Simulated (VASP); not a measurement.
# Be3CdO4 (P-43m) in VASP: single point with PBE

Aim: the single point of Be3CdO4 with PBE.

All numbers are computed with VASP 6.6.1; they aren't measurements. Logs are shortened: lines on timing, memory, paths and dates and some standing lists are left out, and cuts for length are marked.

**1. The cell of the first run**

Symmetry: P-43m, No. 215, cubic system. The conventional cell has a = 4.194 Å, b = 4.194 Å, c = 4.194 Å, α = 90.00°, β = 90.00°, γ = 90.00°. Be (site symmetry -42m) has 4 O at 1.75 Å within 2.3 Å. Cd (site symmetry -43m) has 4 O at 2.08 Å within 2.8 Å. Within 2.3 Å of O (site symmetry 3m) lie 3 Be at 1.75 Å and 1 Cd at 2.08 Å.

**2. Single point, PBE**

Input file INCAR:

```
SYSTEM = Be3CdO4
PREC = Accurate ; ENCUT = 600
EDIFF = 1E-6 ; ISMEAR = 0
SIGMA = 0.15 ; LREAL = .FALSE.
LASPH = .TRUE. ; NELM = 120
ALGO = Normal ; ISIF = 2
LWAVE = .FALSE. ; LCHARG = .FALSE.
GGA = PE ; NBANDS = 31
GGA_COMPAT = .FALSE.
```

Input file KPOINTS:

```
Automatic mesh
0
G
  3 3 3
  0 0 0
```

Input file POSCAR:

```
Be3CdO4
1.0
    4.1943259111      0.0000000000      0.0000000000
    0.0000000000      4.1943259111      0.0000000000
    0.0000000000      0.0000000000      4.1943259111
Be Cd O
3 1 4
Direct
    0.5000000000      0.5000000000      0.0000000000
    0.5000000000      0.0000000000      0.5000000000
    0.0000000000      0.5000000000      0.5000000000
    0.0000000000      0.0000000000      0.0000000000
    0.7137564820      0.2862435180      0.7137564820
    0.7137564820      0.7137564820      0.2862435180
    0.2862435180      0.2862435180      0.2862435180
    0.2862435180      0.7137564820      0.7137564820
```

Potentials or basis: VASP PAW PBE potentials, release 64 (Be, Cd, O).

The run is started by

```console
cat potpaw_PBE.64/Be/POTCAR potpaw_PBE.64/Cd/POTCAR potpaw_PBE.64/O/POTCAR > POTCAR
mpirun -np 1 vasp_std > vasp.out
```

OUTCAR:

```text
SYSTEM = Be3CdO4
   PREC = Accurate
   ENCUT = 600
   EDIFF = 1E-6
   ISMEAR = 0
   LREAL = .FALSE.
   LASPH = .TRUE.
   NELM = 120
   ISIF = 2
   GGA = PE

 ion  position               nearest neighbor table
   1  0.500  0.500  0.000-   5 1.75   6 1.75   7 1.75   8 1.75   4 2.97   4 2.97   4 2.97   4 2.97

   2  0.500  0.000  0.500-   5 1.75   6 1.75   7 1.75   8 1.75   4 2.97   4 2.97   4 2.97   4 2.97

   3  0.000  0.500  0.500-   5 1.75   6 1.75   7 1.75   8 1.75   4 2.97   4 2.97   4 2.97   4 2.97

   4  0.000  0.000  0.000-   5 2.08   6 2.08   7 2.08   8 2.08   2 2.97   3 2.97   1 2.97   2 2.97
                             3 2.97   1 2.97   3 2.97   3 2.97   1 2.97   2 2.97   2 2.97   1 2.97
   5  0.714  0.286  0.714-   1 1.75   2 1.75   3 1.75   4 2.08
   6  0.714  0.714  0.286-   1 1.75   2 1.75   3 1.75   4 2.08
   7  0.286  0.286  0.286-   1 1.75   2 1.75   3 1.75   4 2.08
   8  0.286  0.714  0.714-   1 1.75   2 1.75   3 1.75   4 2.08

  LATTYP: Found a simple cubic cell.
 ALAT       =     4.1943259111

  Lattice vectors:

 A1 = (   4.1943259111,   0.0000000000,   0.0000000000)
 A2 = (   0.0000000000,   4.1943259111,   0.0000000000)
 A3 = (   0.0000000000,   0.0000000000,   4.1943259111)

Analysis of symmetry for initial positions (statically):
=====================================================================
 Subroutine PRICEL returns:
 Original cell was already a primitive cell.

 Routine SETGRP: Setting up the symmetry group for a
 simple cubic supercell.

 Subroutine GETGRP returns: Found 24 space group operations
 (whereof 24 operations were pure point group operations)
 out of a pool of 48 trial point group operations.

The static configuration has the point symmetry T_d .

Analysis of symmetry for dynamics (positions and initial velocities):
=====================================================================
 Subroutine PRICEL returns:
 Original cell was already a primitive cell.

 Routine SETGRP: Setting up the symmetry group for a
 simple cubic supercell.

 Subroutine GETGRP returns: Found 24 space group operations
 (whereof 24 operations were pure point group operations)
 out of a pool of 48 trial point group operations.

The dynamic configuration has the point symmetry T_d .

 Subroutine INISYM returns: Found 24 space group operations
 (whereof 24 operations are pure point group operations),
 and found     1 'primitive' translations

----------------------------------------------------------------------------------------

                                     Primitive cell

  volume of cell :      73.7881

  direct lattice vectors                    reciprocal lattice vectors
     4.194325911  0.000000000  0.000000000     0.238417334  0.000000000  0.000000000
     0.000000000  4.194325911  0.000000000     0.000000000  0.238417334  0.000000000
     0.000000000  0.000000000  4.194325911     0.000000000  0.000000000  0.238417334

  length of vectors
     4.194325911  4.194325911  4.194325911     0.238417334  0.238417334  0.238417334

  position of ions in fractional coordinates (direct lattice)
     0.500000000  0.500000000  0.000000000
     0.500000000  0.000000000  0.500000000
     0.000000000  0.500000000  0.500000000
     0.000000000  0.000000000  0.000000000
     0.713756482  0.286243518  0.713756482
     0.713756482  0.713756482  0.286243518
     0.286243518  0.286243518  0.286243518
     0.286243518  0.713756482  0.713756482

  ion indices of the primitive-cell ions
   primitive index   ion index
                 1           1
                 2           2
                 3           3
                 4           4
                 5           5
                 6           6
                 7           7
                 8           8

----------------------------------------------------------------------------------------

 KPOINTS: Automatic mesh

Automatic generation of k-mesh.
 Grid dimensions read from file:
 generate k-points for:    3    3    3

 Generating k-lattice:

  Cartesian coordinates                     Fractional coordinates (reciprocal lattice)
     0.079472445  0.000000000  0.000000000     0.333333333  0.000000000  0.000000000
     0.000000000  0.079472445  0.000000000     0.000000000  0.333333333  0.000000000
     0.000000000  0.000000000  0.079472445     0.000000000  0.000000000  0.333333333

  Length of vectors
     0.079472445  0.079472445  0.079472445

  Shift w.r.t. Gamma in fractional coordinates (k-lattice)
     0.000000000  0.000000000  0.000000000

 Subroutine IBZKPT returns following result:
 ===========================================

 Found      4 irreducible k-points:

 Following reciprocal coordinates:
            Coordinates               Weight
  0.000000  0.000000  0.000000      1.000000
  0.333333  0.000000  0.000000      6.000000
  0.333333  0.333333  0.000000     12.000000
  0.333333  0.333333  0.333333      8.000000
   k-points           NKPTS =      4   k-points in BZ     NKDIM =      4   number of bands    NBANDS=     31
   number of dos      NEDOS =    301   number of ions     NIONS =      8
   total plane-waves  NPLWV =  46656
   dimension x,y,z NGX =    36 NGY =   36 NGZ =   36
   dimension x,y,z NGXF=    72 NGYF=   72 NGZF=   72
   ions per type =               3   1   4
   NGX,Y,Z   is equivalent  to a cutoff of  14.27, 14.27, 14.27 a.u.
   NGXF,Y,Z  is equivalent  to a cutoff of  28.54, 28.54, 28.54 a.u.
 SYSTEM =  Be3CdO4
   PREC   = accura    normal or accurate (medium, high low for compatibility)
   ISTART =      0    job   : 0-new  1-cont  2-samecut
   ICHARG =      2    charge: 1-file 2-atom 10-const
   ISPIN  =      1    spin polarized calculation?
   LNONCOLLINEAR =      F non collinear calculations
   LSORBIT =      F    spin-orbit coupling
   LASPH  =      T    aspherical Exc in radial PAW
   ENCUT  =  600.0 eV  44.10 Ry    6.64 a.u.   8.38  8.38  8.38*2*pi/ulx,y,z
   NELM   =    120;   NELMIN=  2; NELMDL= -5     # of ELM steps
   EDIFF  = 0.1E-05   stopping-criterion for ELM
   LREAL  =      F    real-space projection
   EDIFFG = 0.1E-04   stopping-criterion for IOM
   NSW    =      0    number of steps for IOM
   IBRION =     -1    ionic relax: 0-MD 1-quasi-New 2-CG
   NFREE  =      0    steps in history (QN), initial steepest desc. (CG)
   ISIF   =      2    stress and relaxation
   ISYM   =      2    0-nonsym 1-usesym 2-fastsym
   POTIM  = 0.5000    time-step for ionic-motion
   TEBEG  =    0.0;   TEEND  =   0.0 temperature during run
   PSTRESS=    0.0 pullay stress
   NELECT =      42.0000    total number of electrons
   NUPDOWN=      -1.0000    fix difference up-down
   EMIN   =  10.00;   EMAX   =-10.00  energy-range for DOS
   EFERMI =   0.00;   METHOD = LEGACY
   ISMEAR =     0;   SIGMA  =   0.15  broadening in eV -4-tet -1-fermi 0-gaus
   EFERMI_NEDOS =   21; number of points for ismear=-14 and -15
   IALGO  =     38    algorithm
   IMIX   =      4    mixing-type and parameters
     AMIX     =   0.40;   BMIX     =  1.00
     AMIX_MAG =   1.60;   BMIX_MAG =  1.00
  volume/ion in A,a.u.               =       9.22        62.24
  Fermi-wavevector in a.u.,A,eV,Ry     =   1.356737  2.563862 25.044734  1.840736
  Thomas-Fermi vector in A             =   2.483715
   LORBIT       =      0    0 simple, 1 ext, 2 COOP (PROOUT), +10 PAW based schemes
   GGA     = PE    functional components
   LHFCALC =     F    Hartree Fock is set to
   AEXX    =    0.0000 exact exchange contribution
   IVDW    =     0    specifies the selected vdW correction
   LEPSILON=     F    determine dielectric tensor
   LRPA    =     F    only Hartree local field effects (RPA)
 non-spin polarized calculation
 Gauss-broadening in eV      SIGMA  =   0.15
  energy-cutoff  :      600.00
  volume of cell :       73.79
 maximum number of plane-waves:      2517
 NGX is ok and might be reduce to    36

 number of electron      41.9999993 magnetization

 Free energy of the ion-electron system (eV)
  ---------------------------------------------------
  ext. energy  EPLUGINS =         0.00000000
  ---------------------------------------------------
  free energy    TOTEN  =       -47.82653497 eV

  energy without entropy =      -47.82653497  energy(sigma->0) =      -47.82653497

 E-fermi :   3.3352     XC(G=0): -10.9459

 val. band max:        2.6581987227   @ k =   0.0000   0.0000   0.0000
 cond. band min:       5.5688262019   @ k =   0.0000   0.0000   0.0000
 fundamental gap:      2.9106274792
 Fermi energy:         3.3352434465

 k-point     1 :       0.0000    0.0000    0.0000
  band No.  band energies     occupation
      1     -15.6095      2.00000
      2     -14.0332      2.00000
      3     -14.0332      2.00000
      4     -14.0332      2.00000
      5      -4.1574      2.00000
      6      -4.1574      2.00000
[... 23 lines left out ...]
     30      16.4013      0.00000
     31      16.4036      0.00000

 k-point     2 :       0.3333    0.0000    0.0000
  band No.  band energies     occupation
      1     -15.3358      2.00000
      2     -14.3688      2.00000
      3     -14.0233      2.00000
      4     -14.0233      2.00000
      5      -4.0870      2.00000
      6      -4.0158      2.00000
[... 23 lines left out ...]
     30      15.0741      0.00000
     31      15.8042      0.00000

 k-point     3 :       0.3333    0.3333    0.0000
  band No.  band energies     occupation
      1     -15.1189      2.00000
      2     -14.2965      2.00000
      3     -14.2635      2.00000
      4     -14.0671      2.00000
      5      -4.0680      2.00000
      6      -4.0078      2.00000
[... 23 lines left out ...]
     30      15.2179      0.00000
     31      15.7917      0.00000

 k-point     4 :       0.3333    0.3333    0.3333
  band No.  band energies     occupation
      1     -14.9392      2.00000
      2     -14.2662      2.00000
      3     -14.2491      2.00000
      4     -14.2491      2.00000
      5      -4.1161      2.00000
      6      -3.9161      2.00000
[... 23 lines left out ...]
     30      14.8768      0.00000
     31      15.0210      0.00000

------------------------ aborting loop because EDIFF is reached ----------------------------------------

  FORCE on cell =-STRESS in cart. coord.  units (eV):
  Direction    XX          YY          ZZ          XY          YZ          ZX
  --------------------------------------------------------------------------------------
  -------------------------------------------------------------------------------------
  Total        0.1000678      0.1000678      0.1000678      0.0000000     -0.0000000      0.0000000
  in kB        2.1727933      2.1727933      2.1727933      0.0000000     -0.0000000      0.0000000
  external PRESSURE =       2.1727933 kB  Pullay stress =       0.0000000 kB

 VOLUME and BASIS-vectors are now :
 -----------------------------------------------------------------------------
  energy-cutoff  :      600.00
  volume of cell :       73.79
      direct lattice vectors                 reciprocal lattice vectors
     4.194325911  0.000000000  0.000000000     0.238417334  0.000000000  0.000000000
     0.000000000  4.194325911  0.000000000     0.000000000  0.238417334  0.000000000
     0.000000000  0.000000000  4.194325911     0.000000000  0.000000000  0.238417334

 POSITION                                       TOTAL-FORCE (eV/Angst)
 -----------------------------------------------------------------------------------
      2.09716      2.09716      0.00000         0.000000      0.000000     -0.000000
      2.09716      0.00000      2.09716        -0.000000      0.000000      0.000000
      0.00000      2.09716      2.09716        -0.000000     -0.000000     -0.000000
      0.00000      0.00000      0.00000        -0.000000      0.000000      0.000000
      2.99373      1.20060      2.99373        -0.030744      0.030744     -0.030744
      2.99373      2.99373      1.20060        -0.030744     -0.030744      0.030744
      1.20060      1.20060      1.20060         0.030744      0.030744      0.030744
      1.20060      2.99373      2.99373         0.030744     -0.030744     -0.030744
 -----------------------------------------------------------------------------------
    total drift:                                0.000000      0.000000     -0.000000

  FREE ENERGIE OF THE ION-ELECTRON SYSTEM (eV)
  ---------------------------------------------------
  free  energy   TOTEN  =       -47.8265349741 eV

  energy  without entropy=      -47.8265349740  energy(sigma->0) =      -47.82653497
```

It took 14 s on 1 thread of Intel Xeon (Emerald Rapids), shared host; peak memory 0.2 GiB.

What came out:

- Free energy: -47.8265 eV
- Pressure: 0.2 GPa
- Largest force: 0.053 eV/Å
- Band gap on the k mesh: 2.91 eV

Forces in eV/Å, atoms in the order of the input:
```
Be   0.000  0.000  0.000
Be   0.000  0.000  0.000
Be   0.000  0.000  0.000
Cd   0.000  0.000  0.000
O   -0.031  0.031 -0.031
O   -0.031 -0.031  0.031
O    0.031  0.031  0.031
O    0.031 -0.031 -0.031
```

Levels at points of the mesh, in eV from the valence-band top:
```
           k point  band 18  band 19  band 20  band 21  band 22  band 23  band 24  band 25
(0.00, 0.00, 0.00)    -2.73     0.00     0.00     0.00     2.91     6.05     6.05     6.05
```

Caveat: the k points lie up to 0.50 Å⁻¹ apart.
